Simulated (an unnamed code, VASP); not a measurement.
## NaI in VASP and in the unnamed code

POSCAR

```
NaI
1.0
   -0.0904295849      3.2296280330      3.2296280330
    3.2296280330     -0.0904295849      3.2296280330
    3.1391984481      3.1391984481      0.0000000000
Na I
1 1
Direct
    0.0000000000      0.0000000000      0.0000000000
    0.5000000000      0.5000000000      0.5000000000
```

INCAR.step1

```
  PREC = Accurate
  ENCUT = 520
  ISMEAR = 0
  SIGMA = 0.01
  LREAL = False
  LASPH = True
  NELM = 60
  NBANDS = 14
  GGA = PE
  ALGO = Normal
  EDIFF = 1E-4
  LWAVE = True
  LCHARG = False
```

INCAR.step2

```
  PREC = Accurate
  ENCUT = 520
  EDIFF = 1E-6
  ISMEAR = 0
  SIGMA = 0.01
  LREAL = False
  LASPH = True
  NELM = 60
  ALGO = Normal
  ISIF = 2
  LWAVE = False
  LCHARG = True
  METAGGA = R2SCAN
  LMIXTAU = True
  LELF = True
  LVHAR = True
  NBANDS = 14
  ISTART = 1
```

The input KPOINTS:

```
Automatic mesh
0
Gamma
  8 8 8
```

Input for the unnamed code:

```yaml
crystal:
  lattice:
    - [-0.0904295849, 3.229628033, 3.229628033]
    - [3.229628033, -0.0904295849, 3.229628033]
    - [3.1391984481, 3.1391984481, 0.0]
  atoms:
    - { symbol: Na, position: [0.0, 0.0, 0.0] }
    - { symbol: I, position: [0.5, 0.5, 0.5] }
kpoints:
  mp_grid: { grid: [8, 8, 8] }
  band_path:
    path:
      - [0.0, 0.0, 0.0]
      - [0.5, 0.0, 0.5]
      - [0.625, 0.25, 0.625]
      - [0.375, 0.375, 0.75]
      - [0.5, 0.5, 0.5]
      - [0.5, 0.25, 0.75]
    npoints: 1
hamiltonian:
  xc: r2scan
scf:
  occupations: { method: fixed }
  n_extra_bands: 4
output:
  forces: true
  stress: true
  eigenvalues: true
```

Change from the starting cell: shear_xy strain -5.6%.

Alike in both runs: task single point; functional r2SCAN; k mesh 8 × 8 × 8; no spin polarisation.

|  | VASP | unnamed code |
| --- | --- | --- |
| version | VASP 6.6.1 | unnamed code |
| potentials or method | VASP PAW PBE potentials, release 64 (Na_pv, I) | plane waves, PAW |
| plane-wave cutoff (eV) | 520 | 500 |
| occupations | gaussian, width 0.01 eV | fixed |
| valence electrons in the cell | 14 | 26 |

The unnamed code gave:

```
gap on the k mesh at the Fermi level (eV)                     : 4.30
pressure (GPa)                                                : 0.0
traceless stress, the component that is largest in VASP (GPa) : 0.46
```

Problem. Which values does VASP return?

Solution. gap on the k mesh at the Fermi level (eV): 4.31; pressure (GPa): 0.0; traceless stress, the component that is largest in VASP (GPa): 0.48.

VASP's potentials were made for PBE, not for r2SCAN. VASP's potentials hold 14 valence electrons a cell and the unnamed code's 26, so a difference there can come from the potentials and not from the codes.

Neither program's run includes spin-orbit coupling.

Run times:

- unnamed code: 3.7 s of wall time on 4 threads of an Arm Neoverse V2, started by `dft run input.yaml --threads 4 --pin off --max-ram 5529MiB --backend cpu --events-out ev --progress --plain --runs-dir out`.

Each time is that of a single run on a shared host, so it is rough. A run may also have computed things that aren't shown. The unnamed code was a development build.
